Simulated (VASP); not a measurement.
# BaF2 (Fm-3m) in VASP: notebook

The runs below take BaF2 through single point, with PBE.

Program: VASP 6.6.1. These are calculated values, not measurements. Logs are shortened: lines on timing, memory, paths and dates and some standing lists are left out, and cuts for length are marked.

## Step 1: The cell of the first run

Symmetry: Fm-3m, No. 225, cubic system. The conventional cell has a = 6.200 Å, b = 6.200 Å, c = 6.200 Å, α = 90.00°, β = 90.00°, γ = 90.00°. Within 3.5 Å of Ba (site symmetry m-3m) lie 8 F at 2.68 Å. F (site symmetry -43m) has 4 Ba at 2.68 Å and 6 F at 3.10 Å within 3.5 Å.

## Step 2: Single point, PBE

The input, INCAR:

```
ALGO     = Normal         # electronic algorithm
EDIFF    = 1E-6           # SCF threshold, eV
ENCUT    = 600            # plane-wave cutoff, eV
GGA      = PE             # functional
GGA_COMPAT= False        
ISIF     = 2              # what is computed and relaxed
ISMEAR   = 0              # smearing method
LASPH    = True           # aspherical terms in the spheres
LCHARG   = True           # write CHGCAR
LELF     = True           # ELF
LREAL    = False          # projectors in reciprocal space
LVHAR    = True         
LWAVE    = False          # write WAVECAR
NBANDS   = 19             # bands
NELM     = 120            # most SCF steps
PREC     = Accurate       # precision mode
SIGMA    = 0.024          # smearing width, eV
```

The input, KPOINTS:

```
k-points
0
Gamma
  8 8 8
```

The input, POSCAR:

```
BaF2
1.0
    0.0000000000      3.1000500000      3.1000500000
    3.1000500000      0.0000000000      3.1000500000
    3.1000500000      3.1000500000      0.0000000000
Ba F
1 2
Direct
    0.0000000000      0.0000000000      0.0000000000
    0.7500000000      0.7500000000      0.7500000000
    0.2500000000      0.2500000000      0.2500000000
```

Potentials or basis: VASP PAW PBE potentials, release 64 (Ba_sv, F).

Started as:

```bash
> cat potpaw_PBE.64/Ba_sv/POTCAR potpaw_PBE.64/F/POTCAR > POTCAR
> mpirun -np 1 vasp_std > vasp.out
```

OUTCAR:

```text
EDIFF = 1E-6
   ENCUT = 600
   GGA = PE
   ISIF = 2
   ISMEAR = 0
   LASPH = True
   LREAL = False
   NELM = 120
   PREC = Accurate

 ion  position               nearest neighbor table
   1  0.000  0.000  0.000-   2 2.68   2 2.68   2 2.68   3 2.68   3 2.68   3 2.68   2 2.68   3 2.68

   2  0.750  0.750  0.750-   1 2.68   1 2.68   1 2.68   1 2.68
   3  0.250  0.250  0.250-   1 2.68   1 2.68   1 2.68   1 2.68

  LATTYP: Found a face centered cubic cell.
 ALAT       =     6.2001000000

  Lattice vectors:

 A1 = (   0.0000000000,   3.1000500000,   3.1000500000)
 A2 = (   3.1000500000,   0.0000000000,   3.1000500000)
 A3 = (   3.1000500000,   3.1000500000,   0.0000000000)

Analysis of symmetry for initial positions (statically):
=====================================================================
 Subroutine PRICEL returns:
 Original cell was already a primitive cell.

 Routine SETGRP: Setting up the symmetry group for a
 face centered cubic supercell.

 Subroutine GETGRP returns: Found 48 space group operations
 (whereof 48 operations were pure point group operations)
 out of a pool of 48 trial point group operations.

The static configuration has the point symmetry O_h .

Analysis of symmetry for dynamics (positions and initial velocities):
=====================================================================
 Subroutine PRICEL returns:
 Original cell was already a primitive cell.

 Routine SETGRP: Setting up the symmetry group for a
 face centered cubic supercell.

 Subroutine GETGRP returns: Found 48 space group operations
 (whereof 48 operations were pure point group operations)
 out of a pool of 48 trial point group operations.

The dynamic configuration has the point symmetry O_h .

 Subroutine INISYM returns: Found 48 space group operations
 (whereof 48 operations are pure point group operations),
 and found     1 'primitive' translations

----------------------------------------------------------------------------------------

                                     Primitive cell

  volume of cell :      59.5849

  direct lattice vectors                    reciprocal lattice vectors
     0.000000000  3.100050000  3.100050000    -0.161287721  0.161287721  0.161287721
     3.100050000  0.000000000  3.100050000     0.161287721 -0.161287721  0.161287721
     3.100050000  3.100050000  0.000000000     0.161287721  0.161287721 -0.161287721

  length of vectors
     4.384132754  4.384132754  4.384132754     0.279358528  0.279358528  0.279358528

  position of ions in fractional coordinates (direct lattice)
     0.000000000  0.000000000  0.000000000
     0.750000000  0.750000000  0.750000000
     0.250000000  0.250000000  0.250000000

  ion indices of the primitive-cell ions
   primitive index   ion index
                 1           1
                 2           2
                 3           3

----------------------------------------------------------------------------------------

 KPOINTS: k-points

Automatic generation of k-mesh.
 Grid dimensions read from file:
 generate k-points for:    8    8    8

 Generating k-lattice:

  Cartesian coordinates                     Fractional coordinates (reciprocal lattice)
    -0.020160965  0.020160965  0.020160965     0.125000000  0.000000000  0.000000000
     0.020160965 -0.020160965  0.020160965     0.000000000  0.125000000  0.000000000
     0.020160965  0.020160965 -0.020160965     0.000000000  0.000000000  0.125000000

  Length of vectors
     0.034919816  0.034919816  0.034919816

  Shift w.r.t. Gamma in fractional coordinates (k-lattice)
     0.000000000  0.000000000  0.000000000

 Subroutine IBZKPT returns following result:
 ===========================================

 Found     29 irreducible k-points:

 Following reciprocal coordinates:
            Coordinates               Weight
  0.000000  0.000000  0.000000      1.000000
  0.125000  0.000000  0.000000      8.000000
  0.250000  0.000000  0.000000      8.000000
  0.375000  0.000000  0.000000      8.000000
  0.500000  0.000000  0.000000      4.000000
  0.125000  0.125000  0.000000      6.000000
[... 16 lines left out ...]
  0.500000  0.250000  0.125000     48.000000
 -0.375000  0.250000  0.125000     24.000000
 [... further k-points ...]
   k-points           NKPTS =     29   k-points in BZ     NKDIM =     29   number of bands    NBANDS=     19
   number of dos      NEDOS =    301   number of ions     NIONS =      3
   total plane-waves  NPLWV =  46656
   dimension x,y,z NGX =    36 NGY =   36 NGZ =   36
   dimension x,y,z NGXF=    72 NGYF=   72 NGZF=   72
   ions per type =               1   2
   NGX,Y,Z   is equivalent  to a cutoff of  13.65, 13.65, 13.65 a.u.
   NGXF,Y,Z  is equivalent  to a cutoff of  27.30, 27.30, 27.30 a.u.
 SYSTEM =  unknown system
   PREC   = accura    normal or accurate (medium, high low for compatibility)
   ISTART =      0    job   : 0-new  1-cont  2-samecut
   ICHARG =      2    charge: 1-file 2-atom 10-const
   ISPIN  =      1    spin polarized calculation?
   LNONCOLLINEAR =      F non collinear calculations
   LSORBIT =      F    spin-orbit coupling
   LASPH  =      T    aspherical Exc in radial PAW
   ENCUT  =  600.0 eV  44.10 Ry    6.64 a.u.   8.76  8.76  8.76*2*pi/ulx,y,z
   NELM   =    120;   NELMIN=  2; NELMDL= -5     # of ELM steps
   EDIFF  = 0.1E-05   stopping-criterion for ELM
   LREAL  =      F    real-space projection
   EDIFFG = 0.1E-04   stopping-criterion for IOM
   NSW    =      0    number of steps for IOM
   IBRION =     -1    ionic relax: 0-MD 1-quasi-New 2-CG
   NFREE  =      0    steps in history (QN), initial steepest desc. (CG)
   ISIF   =      2    stress and relaxation
   ISYM   =      2    0-nonsym 1-usesym 2-fastsym
   POTIM  = 0.5000    time-step for ionic-motion
   TEBEG  =    0.0;   TEEND  =   0.0 temperature during run
   PSTRESS=    0.0 pullay stress
   NELECT =      24.0000    total number of electrons
   NUPDOWN=      -1.0000    fix difference up-down
   EMIN   =  10.00;   EMAX   =-10.00  energy-range for DOS
   EFERMI =   0.00;   METHOD = LEGACY
   ISMEAR =     0;   SIGMA  =   0.02  broadening in eV -4-tet -1-fermi 0-gaus
   EFERMI_NEDOS =   21; number of points for ismear=-14 and -15
   IALGO  =     38    algorithm
   IMIX   =      4    mixing-type and parameters
     AMIX     =   0.40;   BMIX     =  1.00
     AMIX_MAG =   1.60;   BMIX_MAG =  1.00
  volume/ion in A,a.u.               =      19.86       134.03
  Fermi-wavevector in a.u.,A,eV,Ry     =   1.209019  2.284715 19.888011  1.461728
  Thomas-Fermi vector in A             =   2.344609
   LORBIT       =      0    0 simple, 1 ext, 2 COOP (PROOUT), +10 PAW based schemes
   GGA     = PE    functional components
   LHFCALC =     F    Hartree Fock is set to
   AEXX    =    0.0000 exact exchange contribution
   IVDW    =     0    specifies the selected vdW correction
   LEPSILON=     F    determine dielectric tensor
   LRPA    =     F    only Hartree local field effects (RPA)
 non-spin polarized calculation
 Gauss-broadening in eV      SIGMA  =   0.02
  energy-cutoff  :      600.00
  volume of cell :       59.58
 maximum number of plane-waves:      2012
   NGX = 17   NGY = 17   NGZ = 17

 number of electron      24.0000002 magnetization

 Free energy of the ion-electron system (eV)
  ---------------------------------------------------
  ext. energy  EPLUGINS =         0.00000000
  ---------------------------------------------------
  free energy    TOTEN  =       -17.11273427 eV

  energy without entropy =      -17.11273427  energy(sigma->0) =      -17.11273427

 E-fermi :  -1.8871     XC(G=0):  -8.7007

 val. band max:       -2.0724690513   @ k =  -0.2500   0.2500   0.0000
 cond. band min:       4.6915782691   @ k =   0.0000   0.0000   0.0000
 fundamental gap:      6.7640473204
 Fermi energy:        -1.8871219506

 k-point     1 :       0.0000    0.0000    0.0000
  band No.  band energies     occupation
      1     -25.1717      2.00000
      2     -21.0054      2.00000
      3     -20.9570      2.00000
      4     -10.0092      2.00000
      5     -10.0092      2.00000
      6     -10.0092      2.00000
[... 11 lines left out ...]
     18       9.3134      0.00000
     19      13.3726      0.00000

 k-point     2 :       0.1250    0.0000    0.0000
  band No.  band energies     occupation
      1     -25.1424      2.00000
      2     -21.0209      2.00000
      3     -20.9933      2.00000
      4     -10.0374      2.00000
      5     -10.0334      2.00000
      6     -10.0334      2.00000
[... 11 lines left out ...]
     18       9.3269      0.00000
     19      12.7037      0.00000

 k-point     3 :       0.2500    0.0000    0.0000
  band No.  band energies     occupation
      1     -25.0691      2.00000
      2     -21.1008      2.00000
      3     -21.0414      2.00000
      4     -10.0984      2.00000
      5     -10.0903      2.00000
      6     -10.0903      2.00000
[... 11 lines left out ...]
     18       9.3770      0.00000
     19      11.6901      0.00000

 k-point     4 :       0.3750    0.0000    0.0000
  band No.  band energies     occupation
      1     -24.9919      2.00000
      2     -21.2035      2.00000
      3     -21.0711      2.00000
      4     -10.1509      2.00000
      5     -10.1452      2.00000
      6     -10.1452      2.00000
[... 407 lines left out ...]
     18       9.7235      0.00000
     19      12.3108      0.00000

 k-point    23 :       0.5000    0.2500    0.1250
  band No.  band energies     occupation
      1     -24.9489      2.00000
      2     -21.2104      2.00000
      3     -21.1367      2.00000
      4     -10.2693      2.00000
      5     -10.1976      2.00000
      6     -10.0682      2.00000
[... 11 lines left out ...]
     18      10.2064      0.00000
     19      11.9796      0.00000

 k-point    24 :      -0.3750    0.2500    0.1250
  band No.  band energies     occupation
      1     -24.9216      2.00000
      2     -21.2379      2.00000
      3     -21.1549      2.00000
      4     -10.2953      2.00000
      5     -10.1464      2.00000
      6     -10.1457      2.00000
[... 11 lines left out ...]
     18      10.5128      0.00000
     19      11.8434      0.00000

 [... further k-points ...]

------------------------ aborting loop because EDIFF is reached ----------------------------------------

  FORCE on cell =-STRESS in cart. coord.  units (eV):
  Direction    XX          YY          ZZ          XY          YZ          ZX
  --------------------------------------------------------------------------------------
  -------------------------------------------------------------------------------------
  Total        0.8469416      0.8469416      0.8469416     -0.0000000     -0.0000000     -0.0000000
  in kB       22.7734031     22.7734031     22.7734031     -0.0000000     -0.0000000     -0.0000000
  external PRESSURE =      22.7734031 kB  Pullay stress =       0.0000000 kB

 VOLUME and BASIS-vectors are now :
 -----------------------------------------------------------------------------
  energy-cutoff  :      600.00
  volume of cell :       59.58
      direct lattice vectors                 reciprocal lattice vectors
     0.000000000  3.100050000  3.100050000    -0.161287721  0.161287721  0.161287721
     3.100050000  0.000000000  3.100050000     0.161287721 -0.161287721  0.161287721
     3.100050000  3.100050000  0.000000000     0.161287721  0.161287721 -0.161287721

 POSITION                                       TOTAL-FORCE (eV/Angst)
 -----------------------------------------------------------------------------------
      0.00000      0.00000      0.00000        -0.000000     -0.000000     -0.000000
      4.65008      4.65008      4.65008         0.000000      0.000000      0.000000
      1.55002      1.55002      1.55002        -0.000000     -0.000000     -0.000000
 -----------------------------------------------------------------------------------
    total drift:                                0.000000      0.000000      0.000000

  FREE ENERGIE OF THE ION-ELECTRON SYSTEM (eV)
  ---------------------------------------------------
  free  energy   TOTEN  =       -17.1127342691 eV

  energy  without entropy=      -17.1127342691  energy(sigma->0) =      -17.11273427
```

It took 52 s on 1 thread of Intel Xeon 8259CL, shared host; peak memory 0.22 GiB.

What came out:

```
Free energy            : -17.1127 eV
Pressure               : 2.3 GPa
Band gap on the k mesh : 6.76 eV (least direct gap 6.84 eV)
```

Levels at points of the mesh, in eV from the valence-band top:
| k point | band 10 | band 11 | band 12 | band 13 | band 14 | band 15 |
| --- | --- | --- | --- | --- | --- | --- |
| (0.00, 0.00, 0.00) | -0.08 | -0.08 | -0.08 | 6.76 | 9.18 | 9.18 |
| (0.50, 0.00, 0.00) | -0.35 | -0.17 | -0.17 | 9.10 | 9.17 | 9.17 |
| (0.50, 0.50, 0.00) | -0.33 | -0.33 | -0.13 | 7.24 | 9.00 | 10.66 |

Caveat: spin-orbit coupling is left out, which moves the levels of the heavy elements. A k mesh can miss the band edges.

## Step 3: Single point, PBE

The input, INCAR:

```
  PREC = Accurate
  ENCUT = 600
  EDIFF = 1E-6
  ISMEAR = 0
  SIGMA = 0.025
  LREAL = F
  LASPH = T
  NELM = 120
  ALGO = Normal
  ISIF = 2
  LWAVE = F
  LCHARG = F
  GGA = PE
  NBANDS = 19
  GGA_COMPAT = F
```

The input, KPOINTS:

```
Automatic mesh
0
Gamma
  8 8 8
```

POSCAR is that of step 2.

Potentials or basis: VASP PAW PBE potentials, release 64 (Ba_sv, F).

Started as:

```bash
> cat potpaw_PBE.64/Ba_sv/POTCAR potpaw_PBE.64/F/POTCAR > POTCAR
> mpirun -np 1 vasp_std > vasp.out
```

Wall time 60 s (1 thread of Intel Xeon 8259CL, shared host); peak memory 0.22 GiB.

It converged, with:

```yaml
Free_energy: -17.1127 eV
Pressure: 2.3 GPa
Band_gap_on_the_k_mesh: 6.76 eV (least direct gap 6.84 eV)
```

Levels at points of the mesh, in eV from the valence-band top:
| k point | band 8 | band 9 | band 10 | band 11 | band 12 | band 13 | band 14 | band 15 | band 16 | band 17 |
| --- | --- | --- | --- | --- | --- | --- | --- | --- | --- | --- |
| (0.00, 0.00, 0.00) | -1.49 | -1.49 | -0.08 | -0.08 | -0.08 | 6.76 | 9.18 | 9.18 | 11.39 | 11.39 |
| (0.50, 0.00, 0.00) | -1.09 | -0.67 | -0.35 | -0.17 | -0.17 | 9.10 | 9.17 | 9.17 | 9.79 | 11.58 |
| (0.50, 0.50, 0.00) | -0.36 | -0.36 | -0.33 | -0.33 | -0.13 | 7.24 | 9.00 | 10.66 | 11.94 | 11.94 |

Caveat: spin-orbit coupling is left out, which moves the levels of the heavy elements.
